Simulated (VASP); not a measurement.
# MgO in VASP: single point with PBE+D3(BJ)

Aim: the single point of MgO with PBE+D3(BJ).

Program: VASP 6.6.1. These are calculated values, not measurements. Logs are shortened: lines on timing, memory, paths and dates and some standing lists are left out, and cuts for length are marked.

## (1) The cell of the first run

The cell holds a slab with vacuum, 2 atoms: a = 3.295 Å, b = 3.295 Å, c = 28.000 Å, α = 90.00°, β = 90.00°, γ = 120.00°.

## (2) Single point, PBE+D3(BJ)

INCAR reads:

```
PREC = Accurate
ENCUT = 520
EDIFF = 1E-6
ISMEAR = 0
SIGMA = 0.02
LREAL = False
LASPH = True
NELM = 120
ALGO = Normal
ISIF = 2
LWAVE = False
LCHARG = False
LDIPOL = True
IDIPOL = 3
DIPOL = 0.5 0.5 0.500
GGA = PE
IVDW = 12
NBANDS = 11
GGA_COMPAT = False
NELMDL = -8
```

KPOINTS reads:

```
Automatic mesh
0
Gamma
  14 14 1
```

POSCAR reads:

```
MgO
1.0
    3.2945171059      0.0000000000      0.0000000000
   -1.6472585530      2.8531355069      0.0000000000
    0.0000000000      0.0000000000     28.0000000000
Mg O
1 1
Direct
    0.3333333333      0.6666666667      0.5000000000
    0.6666666667      0.3333333333      0.5000000000
```

Potentials or basis: VASP PAW PBE potentials, release 64 (Mg, O).

On the command line:

```
> cat potpaw_PBE.64/Mg/POTCAR potpaw_PBE.64/O/POTCAR > POTCAR
> mpirun -np 1 vasp_std > vasp.out
```

OUTCAR:

```text
PREC = Accurate
   ENCUT = 520
   EDIFF = 1E-6
   ISMEAR = 0
   LREAL = False
   LASPH = True
   NELM = 120
   ISIF = 2
   GGA = PE
   IVDW = 12
   NELMDL = -8
 IVDW          = 12

 ion  position               nearest neighbor table
   1  0.333  0.667  0.500-   2 1.90   2 1.90   2 1.90
   2  0.667  0.333  0.500-   1 1.90   1 1.90   1 1.90

  LATTYP: Found a hexagonal cell.
 ALAT       =     3.2945171059
 C/A-ratio  =     8.4989693785

  Lattice vectors:

 A1 = (   3.2945171059,   0.0000000000,   0.0000000000)
 A2 = (  -1.6472585530,   2.8531355069,   0.0000000000)
 A3 = (   0.0000000000,   0.0000000000,  28.0000000000)

Analysis of symmetry for initial positions (statically):
=====================================================================
 Subroutine PRICEL returns:
 Original cell was already a primitive cell.

 Routine SETGRP: Setting up the symmetry group for a
 hexagonal supercell.

 Subroutine GETGRP returns: Found 12 space group operations
 (whereof 12 operations were pure point group operations)
 out of a pool of 24 trial point group operations.

The static configuration has the point symmetry D_3h.

Analysis of symmetry for dynamics (positions and initial velocities):
=====================================================================
 Subroutine PRICEL returns:
 Original cell was already a primitive cell.

 Routine SETGRP: Setting up the symmetry group for a
 hexagonal supercell.

 Subroutine GETGRP returns: Found 12 space group operations
 (whereof 12 operations were pure point group operations)
 out of a pool of 24 trial point group operations.

The dynamic configuration has the point symmetry D_3h.

 Subroutine INISYM returns: Found 12 space group operations
 (whereof 12 operations are pure point group operations),
 and found     1 'primitive' translations

----------------------------------------------------------------------------------------

                                     Primitive cell

  volume of cell :     263.1917

  direct lattice vectors                    reciprocal lattice vectors
     3.294517106  0.000000000  0.000000000     0.303534621  0.175245795  0.000000000
    -1.647258553  2.853135507  0.000000000     0.000000000  0.350491590  0.000000000
     0.000000000  0.000000000 28.000000000     0.000000000  0.000000000  0.035714286

  length of vectors
     3.294517106  3.294517106 28.000000000     0.350491590  0.350491590  0.035714286

  position of ions in fractional coordinates (direct lattice)
     0.333333333  0.666666667  0.500000000
     0.666666667  0.333333333  0.500000000

  ion indices of the primitive-cell ions
   primitive index   ion index
                 1           1
                 2           2

----------------------------------------------------------------------------------------

 KPOINTS: Automatic mesh

Automatic generation of k-mesh.
 Grid dimensions read from file:
 generate k-points for:   14   14    1

 Generating k-lattice:

  Cartesian coordinates                     Fractional coordinates (reciprocal lattice)
     0.021681044  0.012517557  0.000000000     0.071428571 -0.000000000  0.000000000
     0.000000000  0.025035114  0.000000000     0.000000000  0.071428571  0.000000000
     0.000000000  0.000000000  0.035714286     0.000000000  0.000000000  1.000000000

  Length of vectors
     0.025035114  0.025035114  0.035714286

  Shift w.r.t. Gamma in fractional coordinates (k-lattice)
     0.000000000  0.000000000  0.000000000

 Subroutine IBZKPT returns following result:
 ===========================================

 Found     24 irreducible k-points:

 Following reciprocal coordinates:
            Coordinates               Weight
  0.000000  0.000000  0.000000      1.000000
  0.071429  0.000000  0.000000      6.000000
  0.142857  0.000000  0.000000      6.000000
  0.214286  0.000000  0.000000      6.000000
  0.285714  0.000000  0.000000      6.000000
  0.357143  0.000000  0.000000      6.000000
[... 16 lines left out ...]
  0.285714  0.285714  0.000000      6.000000
  0.357143  0.285714  0.000000      6.000000
   k-points           NKPTS =     24   k-points in BZ     NKDIM =     24   number of bands    NBANDS=     11
   number of dos      NEDOS =    301   number of ions     NIONS =      2
   total plane-waves  NPLWV = 164640
   dimension x,y,z NGX =    28 NGY =   28 NGZ =  210
   dimension x,y,z NGXF=    56 NGYF=   56 NGZF=  420
   ions per type =               1   1
   NGX,Y,Z   is equivalent  to a cutoff of  14.13, 14.13, 12.47 a.u.
   NGXF,Y,Z  is equivalent  to a cutoff of  28.26, 28.26, 24.94 a.u.
 SYSTEM =  unknown system
   PREC   = accura    normal or accurate (medium, high low for compatibility)
   ISTART =      0    job   : 0-new  1-cont  2-samecut
   ICHARG =      2    charge: 1-file 2-atom 10-const
   ISPIN  =      1    spin polarized calculation?
   LNONCOLLINEAR =      F non collinear calculations
   LSORBIT =      F    spin-orbit coupling
   LASPH  =      T    aspherical Exc in radial PAW
   ENCUT  =  520.0 eV  38.22 Ry    6.18 a.u.   6.13  6.13 52.06*2*pi/ulx,y,z
   NELM   =    120;   NELMIN=  2; NELMDL= -8     # of ELM steps
   EDIFF  = 0.1E-05   stopping-criterion for ELM
   LREAL  =      F    real-space projection
   EDIFFG = 0.1E-04   stopping-criterion for IOM
   NSW    =      0    number of steps for IOM
   IBRION =     -1    ionic relax: 0-MD 1-quasi-New 2-CG
   NFREE  =      0    steps in history (QN), initial steepest desc. (CG)
   ISIF   =      2    stress and relaxation
   ISYM   =      2    0-nonsym 1-usesym 2-fastsym
   POTIM  = 0.5000    time-step for ionic-motion
   TEBEG  =    0.0;   TEEND  =   0.0 temperature during run
   PSTRESS=    0.0 pullay stress
   NELECT =       8.0000    total number of electrons
   NUPDOWN=      -1.0000    fix difference up-down
   EMIN   =  10.00;   EMAX   =-10.00  energy-range for DOS
   EFERMI =   0.00;   METHOD = LEGACY
   ISMEAR =     0;   SIGMA  =   0.02  broadening in eV -4-tet -1-fermi 0-gaus
   EFERMI_NEDOS =   21; number of points for ismear=-14 and -15
   IALGO  =     38    algorithm
   IMIX   =      4    mixing-type and parameters
     AMIX     =   0.40;   BMIX     =  1.00
     AMIX_MAG =   1.60;   BMIX_MAG =  1.00
  volume/ion in A,a.u.               =     131.60       888.05
  Fermi-wavevector in a.u.,A,eV,Ry     =   0.510914  0.965487  3.551565  0.261033
  Thomas-Fermi vector in A             =   1.524150
   LORBIT       =      0    0 simple, 1 ext, 2 COOP (PROOUT), +10 PAW based schemes
   GGA     = PE    functional components
   LHFCALC =     F    Hartree Fock is set to
   AEXX    =    0.0000 exact exchange contribution
   IVDW    =    12    specifies the selected vdW correction
   LEPSILON=     F    determine dielectric tensor
   LRPA    =     F    only Hartree local field effects (RPA)
 non-spin polarized calculation
 Gauss-broadening in eV      SIGMA  =   0.02
  energy-cutoff  :      520.00
  volume of cell :      263.19
 maximum number of plane-waves:      7134
 NGX is ok and might be reduce to    28
   NGX = 13   NGY = 13   NGZ =105

 dipolmoment           0.000000      0.000000      0.000000 electrons x Angstroem

 number of electron       7.9999996 magnetization

 dipolmoment           0.000000      0.000000     -0.000000 electrons x Angstroem

 Free energy of the ion-electron system (eV)
  ---------------------------------------------------
  ext. energy  EPLUGINS =         0.00000000
  ---------------------------------------------------
  free energy    TOTEN  =       -10.98164482 eV

  energy without entropy =      -10.98164482  energy(sigma->0) =      -10.98164482

 E-fermi :  -4.8355     XC(G=0):  -1.3543

 val. band max:       -4.9601384554   @ k =   0.3571   0.2857   0.0000
 cond. band min:      -1.5689907385   @ k =   0.0000   0.0000   0.0000
 fundamental gap:      3.3911477169
 Fermi energy:        -4.8354568456

 k-point     1 :       0.0000    0.0000    0.0000
  band No.  band energies     occupation
      1     -20.3010      2.00000
      2      -5.9102      2.00000
      3      -5.2803      2.00000
      4      -5.2803      2.00000
      5      -1.5690      0.00000
      6       0.0671      0.00000
      7       0.5767      0.00000
      8       0.9208      0.00000
      9       0.9649      0.00000
     10       1.8023      0.00000
     11       1.8571      0.00000

 k-point     2 :       0.0714    0.0000    0.0000
  band No.  band energies     occupation
      1     -20.2815      2.00000
      2      -5.8728      2.00000
      3      -5.4236      2.00000
      4      -5.2921      2.00000
      5      -1.4101      0.00000
      6       0.1423      0.00000
      7       0.6727      0.00000
      8       1.0106      0.00000
      9       1.0667      0.00000
     10       1.8865      0.00000
     11       1.9606      0.00000

 k-point     3 :       0.1429    0.0000    0.0000
  band No.  band energies     occupation
      1     -20.2264      2.00000
      2      -5.7802      2.00000
      3      -5.7658      2.00000
      4      -5.3248      2.00000
      5      -0.9900      0.00000
      6       0.3644      0.00000
      7       0.9595      0.00000
      8       1.2800      0.00000
      9       1.3679      0.00000
     10       2.1389      0.00000
     11       2.2665      0.00000
[... 267 lines left out ...]
 k-point    23 :       0.2857    0.2857    0.0000
  band No.  band energies     occupation
      1     -19.8542      2.00000
      2      -6.8439      2.00000
      3      -6.2450      2.00000
      4      -4.9888      2.00000
      5       3.1206      0.00000
      6       3.1660      0.00000
      7       4.6017      0.00000
      8       5.0598      0.00000
      9       5.0989      0.00000
     10       5.2981      0.00000
     11       5.4480      0.00000

 k-point    24 :       0.3571    0.2857    0.0000
  band No.  band energies     occupation
      1     -19.8411      2.00000
      2      -6.7567      2.00000
      3      -6.4019      2.00000
      4      -4.9601      2.00000
      5       3.5538      0.00000
      6       3.9197      0.00000
      7       4.1567      0.00000
      8       4.6249      0.00000
      9       5.6288      0.00000
     10       6.1146      0.00000
     11       6.3121      0.00000

------------------------ aborting loop because EDIFF is reached ----------------------------------------

 vacuum level on the upper side and lower side of the slab       (xc-potential included)        -0.011        -0.011

 Edisp (eV)   -0.16041

 E8    (eV) :    -0.0668

  FORCE on cell =-STRESS in cart. coord.  units (eV):
  Direction    XX          YY          ZZ          XY          YZ          ZX
  --------------------------------------------------------------------------------------
  -------------------------------------------------------------------------------------
  Total      -0.04001    -0.04001    -0.02228     0.00000     0.00000     0.00000
  in kB      -0.24359    -0.24359    -0.13561     0.00000     0.00000     0.00000
  external pressure =       -0.21 kB  Pullay stress =        0.00 kB

 VOLUME and BASIS-vectors are now :
 -----------------------------------------------------------------------------
  energy-cutoff  :      520.00
  volume of cell :      263.19
      direct lattice vectors                 reciprocal lattice vectors
     3.294517106  0.000000000  0.000000000     0.303534621  0.175245795  0.000000000
    -1.647258553  2.853135507  0.000000000     0.000000000  0.350491590  0.000000000
     0.000000000  0.000000000 28.000000000     0.000000000  0.000000000  0.035714286

 POSITION                                       TOTAL-FORCE (eV/Angst)
 -----------------------------------------------------------------------------------
     -0.00000      1.90209     14.00000        -0.000000      0.000000      0.000000
      1.64726      0.95105     14.00000         0.000000      0.000000      0.000000
 -----------------------------------------------------------------------------------
    total drift:                                0.000000     -0.000000      0.000000

  FREE ENERGIE OF THE ION-ELECTRON SYSTEM (eV)
  ---------------------------------------------------
  free  energy   TOTEN  =       -11.1420543115 eV

  energy  without entropy=      -11.1420543115  energy(sigma->0) =      -11.14205431

 vacuum level on the upper side and lower side of the slab         0.577         0.577
```

It took 1.7 min on 1 thread of Intel Xeon 6975P-C (Granite Rapids), shared host; peak memory 0.45 GiB.

What came out:

* Free energy: -11.1421 eV
* Band gap on the k mesh: 3.39 eV (least direct gap 3.71 eV)
* Dispersion energy per atom: -0.080 eV
